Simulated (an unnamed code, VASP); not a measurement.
**AlCr5N6 in VASP and in the unnamed code**

```
Al Cr N
1.0
     2.92620    0.00000    0.00000
    -1.46310    2.53416    0.00000
     0.00000    0.00000   14.27288
Al Cr N
1 5 6
Direct
  0.00000 0.00000 0.50000
  0.33333 0.66667 0.83675
  0.66667 0.33333 0.66817
  0.33333 0.66667 0.33183
  0.66667 0.33333 0.16325
  0.00000 0.00000 0.00000
  0.00000 0.00000 0.74932
  0.33333 0.66667 0.58003
  0.66667 0.33333 0.41997
  0.00000 0.00000 0.25068
  0.33333 0.66667 0.08350
  0.66667 0.33333 0.91650
```

Alike in both runs: functional PBE; k mesh 6 × 6 × 2; occupations gaussian, width 0.1 eV; collinear spin.

The unnamed code relaxed the structure, and its values are those at the end. VASP's run is a single point on that final structure, the one shown.

|  | VASP | unnamed code |
| --- | --- | --- |
| version | VASP 6.6.1 | unnamed code |
| potentials or method | VASP PAW PBE potentials, release 64 (Al, Cr_pv, N) | scalar-relativistic, plane waves, PAW |
| plane-wave cutoff (eV) | 600 | 420 |
| valence electrons in the cell | 93 | 103 |

The unnamed code gave:

* gap on the k mesh at the Fermi level (eV): none
* pressure (GPa): 0.3
* rms of the force components (eV/Å): 0.007
* net moment per atom (μB): 1.02
* size of the moment on the site where the two differ most (μB): 2.23

Task: Which values does VASP return?

Result: gap on the k mesh at the Fermi level (eV): none; pressure (GPa): 0.4; rms of the force components (eV/Å): 0.015; net moment per atom (μB): 1.02; size of the moment on the site where the two differ most (μB): 2.57.

Site moments also hang on the region over which each program counts them. A gap of «none» marks a metal or a gap that the smearing closes. The functional is the same, so the differences come from potentials, cutoffs and numerics. VASP's potentials hold 93 valence electrons a cell and the unnamed code's 103, so a difference there can come from the potentials and not from the codes.

The k mesh is coarse, so the values compare programs but aren't converged.

Time and hardware:

|  | VASP | unnamed code |
| --- | --- | --- |
| wall time | not given | 90 s |
| run on | 1 core | 1 thread |
| processor | virtual AMD Turin | Intel Xeon at 2.5 GHz (Skylake/Cascade Lake) |
| launch command | `mpirun -np 1 vasp_std > vasp.out` | `dft run input.yaml --threads 1 --pin off --max-ram 2560MiB --backend cpu --events-out ev --progress --plain --runs-dir out` |

Each run was timed once on a host shared with other jobs, which can slow it. The unnamed code's time covers its whole relaxation, of 2 steps. The unnamed code was a development build. These times show the scale of the cost.
